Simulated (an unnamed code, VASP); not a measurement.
## Ga: VASP beside the unnamed code

File INCAR:

```
ALGO = Fast
EDIFF = 1E-6
ENCUT = 520
GGA = PS
ISIF = 2
ISMEAR = 0
LASPH = T
LCHARG = F
LREAL = F
LWAVE = F
NBANDS = 12
NELM = 60
PREC = Accurate
SIGMA = 0.15
```

Contents of KPOINTS:

```
k-points
0
Gamma
  24 24 24
```

The input POSCAR:

```
Ga
1.0
   -1.4040000000      1.4040000000      2.1844200000
    1.4040000000     -1.4040000000      2.1844200000
    1.4040000000      1.4040000000     -2.1844200000
Ga
1
Direct
    0.0000000000      0.0000000000      0.0000000000
```

Input for the unnamed code:

```yaml
crystal:
  lattice:
    - [-1.404, 1.404, 2.18442]
    - [1.404, -1.404, 2.18442]
    - [1.404, 1.404, -2.18442]
  atoms:
    - { symbol: Ga, position: [0.0, 0.0, 0.0] }
basis:
  ecutwfc: 420
kpoints:
  mp_grid: { grid: [24, 24, 24] }
hamiltonian:
  xc: pbesol
scf:
  occupations: { method: gaussian, width: 0.15 }
output:
  forces: true
  stress: true
  eigenvalues: true
```

Change from the starting cell: strain -0.0200 x Voigt [0, 0, 1, 0, 0, 0], atoms carried along.

Alike in both runs: task single point; functional PBEsol; k mesh 24 × 24 × 24; occupations gaussian, width 0.15 eV; no spin polarisation.

|  | VASP | unnamed code |
| --- | --- | --- |
| version | VASP 6.6.1 | unnamed code |
| potentials or method | VASP PAW PBE potentials, release 64 (Ga_d) | scalar-relativistic, plane waves, PAW |
| plane-wave cutoff (eV) | 520 | 420 |
| valence electrons in the cell | 13 | 13 |

VASP gave:

```
gap on the k mesh at the Fermi level (eV)                     : none
pressure (GPa)                                                : 1.9
traceless stress, the component that is largest in VASP (GPa) : -0.20
```

Q: What did the unnamed code give for the same quantities?

A: gap on the k mesh at the Fermi level (eV): none; pressure (GPa): 1.8; traceless stress, the component that is largest in VASP (GPa): -0.19.

VASP's potentials were made for PBE, not for PBEsol. A gap of «none» marks a metal or a gap that the smearing closes. With one functional, cell and mesh, what is left measures potentials, basis and numerics.

How long it took:

|  | VASP | unnamed code |
| --- | --- | --- |
| wall time | not given | 9.3 s |
| run on | 1 core | 1 thread |
| processor | Intel Xeon Platinum 8259CL (Skylake/Cascade Lake) | Arm Neoverse V2 |
| launch command | `mpirun -np 1 vasp_std > vasp.out` | `dft run input.yaml --threads 1 --pin off --max-ram 2560MiB --backend cpu --events-out ev --progress --plain --runs-dir out` |

Each time is that of a single run on a host shared with other jobs, which can slow it. A run may also have computed things that aren't shown. The unnamed code was a development build. These times show the scale of the cost.
